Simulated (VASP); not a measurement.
# La16HO24 (a cell with a defect) in VASP: further runs

Runs on La16HO24 (a cell with a defect). Level: PBE. Tasks: single point.

All numbers are computed with VASP 6.6.1; they aren't measurements. Logs are shortened: lines on timing, memory, paths and dates and some standing lists are left out, and cuts for length are marked.

## Step 1: The cell of the first run

The cell holds a defect, 41 atoms: a = 7.881 Å, b = 7.881 Å, c = 12.376 Å, α = 90.00°, β = 90.00°, γ = 120.00°.

## Step 2: Single point, PBE

INCAR

```
SYSTEM = La16HO24
PREC = Accurate
ENCUT = 520
EDIFF = 1E-6
ISMEAR = -1
SIGMA = 0.01
LREAL = Auto
LASPH = .TRUE.
NELM = 80
ALGO = Normal
ISIF = 2
LWAVE = .FALSE.
LCHARG = .TRUE.
GGA = PE
LELF = .TRUE.
LVHAR = .TRUE.
NBANDS = 186
NELECT = 320.0
```

KPOINTS

```
Automatic mesh
0
Gamma
  1 1 1
  0.25 0.25 0.25
```

POSCAR

```
La16HO24
1.0
    7.8811453700     -0.0000000600      0.0000000000
   -3.9405726400      6.8252721300      0.0000000000
    0.0000000000      0.0000000000     12.3757188400
La O H
16 24 1
Direct
    0.3242504467      0.1577734922      0.3830909591
    0.1649664025      0.3311585189      0.1271512403
    0.3389775630      0.1636720118      0.8743554326
    0.1736959431      0.3368472299      0.6274808842
    0.3413840793      0.6654313460      0.3769801222
    0.1731323410      0.8394600100      0.1253362346
    0.3413664290      0.6650788326      0.8797201311
    0.1730706002      0.8304464500      0.6246992276
    0.8525658014      0.1571855350      0.3880880830
    0.6733998040      0.3470383298      0.1021399255
    0.8405616218      0.1633222865      0.8747984776
    0.6703817933      0.3324629402      0.6234859647
    0.8426165162      0.6667206763      0.3767618722
    0.6729010380      0.8407541752      0.1267625760
    0.8410677776      0.6670676222      0.8727369407
    0.6667484060      0.8299047909      0.6251122945
    0.3494950636      0.1706727584      0.1792900298
    0.1706347819      0.3310710499      0.3246329407
    0.0049119756      0.0062242207      0.0051633364
    0.3376147677      0.1626550560      0.6753640825
    0.1720762894      0.3342631571      0.8233582333
    0.0068983780     -0.0043516213      0.4913199854
    0.3398762777      0.6652955273      0.1766899384
    0.1702929079      0.8327376406      0.3237087923
   -0.0004015404      0.4957932718      0.0006475583
    0.3394334273      0.6636548601      0.6790782102
    0.1717590742      0.8327747088      0.8235800386
    0.0041826666      0.4952899952      0.4985956840
    0.8280352767      0.1706225082      0.1842440855
    0.6660557058      0.3210969465      0.3281020725
    0.5082784800      0.0036653528     -0.0016686707
    0.8408773116      0.1625693495      0.6738206570
    0.6718475291      0.3337768805      0.8230005975
    0.5015023874     -0.0096267180      0.5017046751
    0.8379311604      0.6626283852      0.1784935508
    0.6745299276      0.8329767564      0.3258697173
    0.5092486053      0.4993493249     -0.0022508592
    0.8404033666      0.6650980304      0.6749962655
    0.6709384138      0.8328541239      0.8223242732
    0.5060968360      0.4927755211      0.4979974965
   -0.3672737259      0.2139004790      0.2769743757
```

Potentials or basis: VASP PAW PBE potentials, release 64 (La, O, H).

Run with:

```bash
> cat potpaw_PBE.64/La/POTCAR potpaw_PBE.64/O/POTCAR potpaw_PBE.64/H/POTCAR > POTCAR
> mpirun -np 1 vasp_std > vasp.out
```

OUTCAR:

```text
SYSTEM = La16HO24
   PREC = Accurate
   ENCUT = 520
   EDIFF = 1E-6
   ISMEAR = -1
   LREAL = Auto
   LASPH = .TRUE.
   NELM = 80
   ISIF = 2
   GGA = PE
   NELECT = 320.0

 ion  position               nearest neighbor table
   1  0.324  0.158  0.383-  24 2.34  18 2.35  30 2.43  17 2.53  22 2.55  40 2.69  34 2.77
   2  0.165  0.331  0.127-  23 2.36  29 2.41  17 2.44  18 2.44  19 2.68  25 2.74
   3  0.339  0.164  0.874-  27 2.34  33 2.36  21 2.39  20 2.46  31 2.72  37 2.75  19 2.80  10 3.63

   4  0.174  0.337  0.627-  26 2.32  32 2.34  20 2.38  21 2.42  28 2.75  40 2.78
   5  0.341  0.665  0.377-  36 2.36  18 2.37  24 2.40  23 2.48  34 2.70  40 2.75  28 2.75
   6  0.173  0.839  0.125-  17 2.36  35 2.38  23 2.41  24 2.46  19 2.73  31 2.78  25 2.81
   7  0.341  0.665  0.880-  39 2.36  21 2.36  27 2.40  26 2.48  37 2.71  31 2.74  25 2.77
   8  0.173  0.830  0.625-  20 2.35  38 2.35  26 2.37  27 2.46  34 2.71  28 2.77  22 2.80
   9  0.853  0.157  0.388-  18 2.31  36 2.35  30 2.51  22 2.51  29 2.54  28 2.69  34 2.78
  10  0.673  0.347  0.102-  35 2.35  17 2.41  29 2.48  37 2.52  25 2.56  31 2.67  30 2.80  15 3.58
                             3 3.63
  11  0.841  0.163  0.875-  39 2.35  21 2.35  33 2.40  32 2.49  19 2.72  31 2.74  25 2.75
  12  0.670  0.332  0.623-  38 2.36  20 2.36  32 2.41  33 2.47  40 2.71  28 2.75  34 2.78
  13  0.843  0.667  0.377-  24 2.33  36 2.37  30 2.43  35 2.45  22 2.66  28 2.73  40 2.74
  14  0.673  0.841  0.127-  23 2.36  29 2.36  35 2.43  36 2.47  19 2.72  31 2.74  37 2.83
  15  0.841  0.667  0.873-  27 2.34  33 2.36  39 2.38  38 2.45  37 2.74  25 2.75  10 3.58
  16  0.667  0.830  0.625-  26 2.33  32 2.35  38 2.39  39 2.44  34 2.70  40 2.79
  17  0.349  0.171  0.179-   6 2.36  10 2.41   2 2.44   1 2.53
  18  0.171  0.331  0.325-   9 2.31   1 2.35   5 2.37   2 2.44
  19  0.005  0.006  0.005-   2 2.68  14 2.72  11 2.72   6 2.73   3 2.80
  20  0.338  0.163  0.675-   8 2.35  12 2.36   4 2.38   3 2.46
  21  0.172  0.334  0.823-  11 2.35   7 2.36   3 2.39   4 2.42
  22  0.007  0.996  0.491-   9 2.51   1 2.55  13 2.66   8 2.80
  23  0.340  0.665  0.177-  14 2.36   2 2.36   6 2.41   5 2.48
  24  0.170  0.833  0.324-  13 2.33   1 2.34   5 2.40   6 2.46
  25  1.000  0.496  0.001-  10 2.56   2 2.74  15 2.75  11 2.75   7 2.77   6 2.81
  26  0.339  0.664  0.679-   4 2.32  16 2.33   8 2.37   7 2.48
  27  0.172  0.833  0.824-  15 2.34   3 2.34   7 2.40   8 2.46
  28  0.004  0.495  0.499-   9 2.69  13 2.73   4 2.75   5 2.75  12 2.75   8 2.77
  29  0.828  0.171  0.184-  14 2.36   2 2.41  10 2.48   9 2.54
  30  0.666  0.321  0.328-  41 0.98   1 2.43  13 2.43   9 2.51  10 2.80
  31  0.508  0.004  0.998-  10 2.67   3 2.72  11 2.74   7 2.74  14 2.74   6 2.78
  32  0.841  0.163  0.674-   4 2.34  16 2.35  12 2.41  11 2.49
  33  0.672  0.334  0.823-  15 2.36   3 2.36  11 2.40  12 2.47
  34  0.502  0.990  0.502-  16 2.70   5 2.70   8 2.71   1 2.77   9 2.78  12 2.78
  35  0.838  0.663  0.178-  10 2.35   6 2.38  14 2.43  13 2.45
  36  0.675  0.833  0.326-   9 2.35   5 2.36  13 2.37  14 2.47
  37  0.509  0.499  0.998-  10 2.52   7 2.71  15 2.74   3 2.75  14 2.83
  38  0.840  0.665  0.675-   8 2.35  12 2.36  16 2.39  15 2.45
  39  0.671  0.833  0.822-  11 2.35   7 2.36  15 2.38  16 2.44
  40  0.506  0.493  0.498-   1 2.69  12 2.71  13 2.74   5 2.75   4 2.78  16 2.79
  41  0.633  0.214  0.277-  30 0.98

  LATTYP: Found a hexagonal cell.
 ALAT       =     7.8811453700
 C/A-ratio  =     1.5702944507

  Lattice vectors:

 A1 = (   7.8811453700,  -0.0000000600,   0.0000000000)
 A2 = (  -3.9405726400,   6.8252721300,   0.0000000000)
 A3 = (   0.0000000000,   0.0000000000,  12.3757188400)

Analysis of symmetry for initial positions (statically):
=====================================================================
 Subroutine PRICEL returns:
 Original cell was already a primitive cell.

 Routine SETGRP: Setting up the symmetry group for a
 hexagonal supercell.

 Subroutine GETGRP returns: Found  1 space group operations
 (whereof  1 operations were pure point group operations)
 out of a pool of 24 trial point group operations.

The static configuration has the point symmetry C_1 .

Analysis of symmetry for dynamics (positions and initial velocities):
=====================================================================
 Subroutine PRICEL returns:
 Original cell was already a primitive cell.

 Routine SETGRP: Setting up the symmetry group for a
 hexagonal supercell.

 Subroutine GETGRP returns: Found  1 space group operations
 (whereof  1 operations were pure point group operations)
 out of a pool of 24 trial point group operations.

The dynamic configuration has the point symmetry C_1 .

 Subroutine INISYM returns: Found  1 space group operations
 (whereof  1 operations are pure point group operations),
 and found     1 'primitive' translations

[... 98 lines left out ...]
                40          40
                41          41

----------------------------------------------------------------------------------------

 KPOINTS: Automatic mesh

Automatic generation of k-mesh.
 Grid dimensions read from file:
 generate k-points for:    1    1    1

 Generating k-lattice:

  Cartesian coordinates                     Fractional coordinates (reciprocal lattice)
     0.126885111  0.073257152  0.000000000     1.000000000  0.000000000  0.000000000
     0.000000001  0.146514305  0.000000000     0.000000000  1.000000000  0.000000000
     0.000000000  0.000000000  0.080803387     0.000000000  0.000000000  1.000000000

  Length of vectors
     0.146514305  0.146514305  0.080803387

  Shift w.r.t. Gamma in fractional coordinates (k-lattice)
     0.250000000  0.250000000  0.250000000

 Subroutine IBZKPT returns following result:
 ===========================================

 Found      6 irreducible k-points:

 Following reciprocal coordinates:
            Coordinates               Weight
  0.250000  0.250000  0.250000      2.000000
 -0.250000  0.500000  0.250000      2.000000
  0.500000  0.250000  0.250000      2.000000
 -0.250000 -0.250000  0.250000      2.000000
  0.250000  0.500000  0.250000      2.000000
  0.500000 -0.250000  0.250000      2.000000
   k-points           NKPTS =      6   k-points in BZ     NKDIM =      6   number of bands    NBANDS=    186
   number of dos      NEDOS =    301   number of ions     NIONS =     41
   total plane-waves  NPLWV = 345600
   dimension x,y,z NGX =    60 NGY =   60 NGZ =   96
   dimension x,y,z NGXF=   120 NGYF=  120 NGZF=  192
   ions per type =              16  24   1
   NGX,Y,Z   is equivalent  to a cutoff of  12.66, 12.66, 12.90 a.u.
   NGXF,Y,Z  is equivalent  to a cutoff of  25.31, 25.31, 25.79 a.u.
 SYSTEM =  La16HO24
   PREC   = accura    normal or accurate (medium, high low for compatibility)
   ISTART =      0    job   : 0-new  1-cont  2-samecut
   ICHARG =      2    charge: 1-file 2-atom 10-const
   ISPIN  =      1    spin polarized calculation?
   LNONCOLLINEAR =      F non collinear calculations
   LSORBIT =      F    spin-orbit coupling
   LASPH  =      T    aspherical Exc in radial PAW
   ENCUT  =  520.0 eV  38.22 Ry    6.18 a.u.  14.65 14.65 23.01*2*pi/ulx,y,z
   NELM   =     80;   NELMIN=  2; NELMDL= -5     # of ELM steps
   EDIFF  = 0.1E-05   stopping-criterion for ELM
   LREAL  =      T    real-space projection
   EDIFFG = 0.1E-04   stopping-criterion for IOM
   NSW    =      0    number of steps for IOM
   IBRION =     -1    ionic relax: 0-MD 1-quasi-New 2-CG
   NFREE  =      0    steps in history (QN), initial steepest desc. (CG)
   ISIF   =      2    stress and relaxation
   ISYM   =      2    0-nonsym 1-usesym 2-fastsym
   POTIM  = 0.5000    time-step for ionic-motion
   TEBEG  =    0.0;   TEEND  =   0.0 temperature during run
   PSTRESS=    0.0 pullay stress
   NELECT =     320.0000    total number of electrons
   NUPDOWN=      -1.0000    fix difference up-down
   EMIN   =  10.00;   EMAX   =-10.00  energy-range for DOS
   EFERMI =   0.00;   METHOD = LEGACY
   ISMEAR =    -1;   SIGMA  =   0.01  broadening in eV -4-tet -1-fermi 0-gaus
   EFERMI_NEDOS =   21; number of points for ismear=-14 and -15
   IALGO  =     38    algorithm
   IMIX   =      4    mixing-type and parameters
     AMIX     =   0.40;   BMIX     =  1.00
     AMIX_MAG =   1.60;   BMIX_MAG =  1.00
  volume/ion in A,a.u.               =      16.24       109.57
  Fermi-wavevector in a.u.,A,eV,Ry     =   1.282424  2.423430 22.376289  1.644611
  Thomas-Fermi vector in A             =   2.414736
   LORBIT       =      0    0 simple, 1 ext, 2 COOP (PROOUT), +10 PAW based schemes
   GGA     = PE    functional components
   LHFCALC =     F    Hartree Fock is set to
   AEXX    =    0.0000 exact exchange contribution
   IVDW    =     0    specifies the selected vdW correction
   LEPSILON=     F    determine dielectric tensor
   LRPA    =     F    only Hartree local field effects (RPA)
 non-spin polarized calculation
  energy-cutoff  :      520.00
  volume of cell :      665.70
 maximum number of plane-waves:     17910
 NGX is ok and might be reduce to    60

 number of electron     320.0000000 magnetization

 Free energy of the ion-electron system (eV)
  ---------------------------------------------------
  ext. energy  EPLUGINS =         0.00000000
  ---------------------------------------------------
  free energy    TOTEN  =      -345.40321630 eV

  energy without entropy =     -345.40321630  energy(sigma->0) =     -345.40321630

 E-fermi :   6.0872     XC(G=0): -10.3811

 val. band max:        5.7389024314   @ k =   0.2500   0.2500   0.2500
 cond. band min:       9.7222935418   @ k =   0.5000   0.2500   0.2500
 fundamental gap:      3.9833911105
 Fermi energy:         6.0872203266

 k-point     1 :       0.2500    0.2500    0.2500
  band No.  band energies     occupation
      1     -23.9974      2.00000
      2     -23.9388      2.00000
      3     -23.9019      2.00000
      4     -23.8858      2.00000
      5     -23.8633      2.00000
      6     -23.8426      2.00000
[... 1039 lines left out ...]
    171      10.4336      0.00000
    172      10.4622      0.00000
 [bands above 172 left out]

------------------------ aborting loop because EDIFF is reached ----------------------------------------

  FORCE on cell =-STRESS in cart. coord.  units (eV):
  Direction    XX          YY          ZZ          XY          YZ          ZX
  --------------------------------------------------------------------------------------
  -------------------------------------------------------------------------------------
  Total      -11.1083208     -9.1216616     -7.3757589      2.3018459     -0.7957239     -0.5298741
  in kB      -26.7349423    -21.9535521    -17.7516020      5.5399658     -1.9151078     -1.2752741
  external PRESSURE =     -22.1466988 kB  Pullay stress =       0.0000000 kB

 VOLUME and BASIS-vectors are now :
 -----------------------------------------------------------------------------
  energy-cutoff  :      520.00
  volume of cell :      665.70
      direct lattice vectors                 reciprocal lattice vectors
     7.881145370 -0.000000060  0.000000000     0.126885111  0.073257152  0.000000000
    -3.940572640  6.825272130  0.000000000     0.000000001  0.146514305  0.000000000
     0.000000000  0.000000000 12.375718840     0.000000000  0.000000000  0.080803387

 POSITION                                       TOTAL-FORCE (eV/Angst)
 -----------------------------------------------------------------------------------
      1.93375      1.07685      4.74103        -0.099401      0.063138     -0.030626
     -0.00483      2.26025      1.57359         0.129097     -0.077271     -0.003577
      2.02657      1.11711     10.82078        -0.137523      0.077584     -0.008616
      0.04155      2.29907      7.76553         0.130041     -0.070382      0.007601
      0.06832      4.54175      4.66540        -0.123834      0.071036     -0.023356
     -1.94347      5.72954      1.55113         0.133870     -0.085049      0.022814
[... 33 lines left out ...]
      2.04680      3.36333      6.16308        -0.006618      0.003747      0.020163
      4.14372      1.45993      3.42776         0.126335     -0.092482     -0.095852
 -----------------------------------------------------------------------------------
    total drift:                                0.012117      0.001487      0.010882

  FREE ENERGIE OF THE ION-ELECTRON SYSTEM (eV)
  ---------------------------------------------------
  free  energy   TOTEN  =      -345.4032163042 eV

  energy  without entropy=     -345.4032163042  energy(sigma->0) =     -345.40321630
```

It took 53 min on 1 thread of Intel Xeon Platinum 8259CL at 2.50GHz (Skylake/Cascade Lake), shared host; peak memory 1 GiB.

What came out:

- Free energy: -345.4032 eV
- Largest force: 0.184 eV/Å

Forces in eV/Å, atoms in the order of the input:
```
La  -0.099  0.063 -0.031
La   0.129 -0.077 -0.004
La  -0.138  0.078 -0.009
La   0.130 -0.070  0.008
La  -0.124  0.071 -0.023
La   0.134 -0.085  0.023
La  -0.122  0.064 -0.009
La   0.124 -0.072  0.020
La  -0.093  0.047  0.026
La   0.080 -0.050 -0.006
La  -0.136  0.075 -0.011
La   0.132 -0.079  0.011
La  -0.117  0.053 -0.022
La   0.131 -0.071 -0.003
La  -0.137  0.075 -0.016
La   0.122 -0.070  0.008
O   -0.132  0.062  0.001
O    0.111 -0.060 -0.001
O   -0.009 -0.005 -0.001
O   -0.130  0.081  0.004
O    0.124 -0.079  0.002
O   -0.008  0.015 -0.009
O   -0.138  0.079 -0.001
O    0.114 -0.068 -0.001
O    0.005 -0.012 -0.005
O   -0.118  0.071 -0.006
O    0.126 -0.074  0.007
O   -0.007  0.007  0.003
O   -0.144  0.084 -0.004
O    0.092  0.032  0.090
O   -0.001 -0.002 -0.002
O   -0.124  0.070 -0.002
O    0.125 -0.075  0.004
O   -0.006  0.003 -0.003
O   -0.126  0.080  0.000
O    0.108 -0.076  0.000
O    0.004 -0.001  0.025
O   -0.132  0.076  0.006
O    0.130 -0.070  0.005
O   -0.007  0.004  0.020
H    0.126 -0.092 -0.096
```

Caveat: the cell carries a net charge on a neutralising background, which shifts energy and pressure; the cell is charged against a uniform background, so pressure and absolute levels hang on convention; spin-orbit coupling is left out, which moves the levels of the heavy elements.

(Part 1 of 2 ends here.)
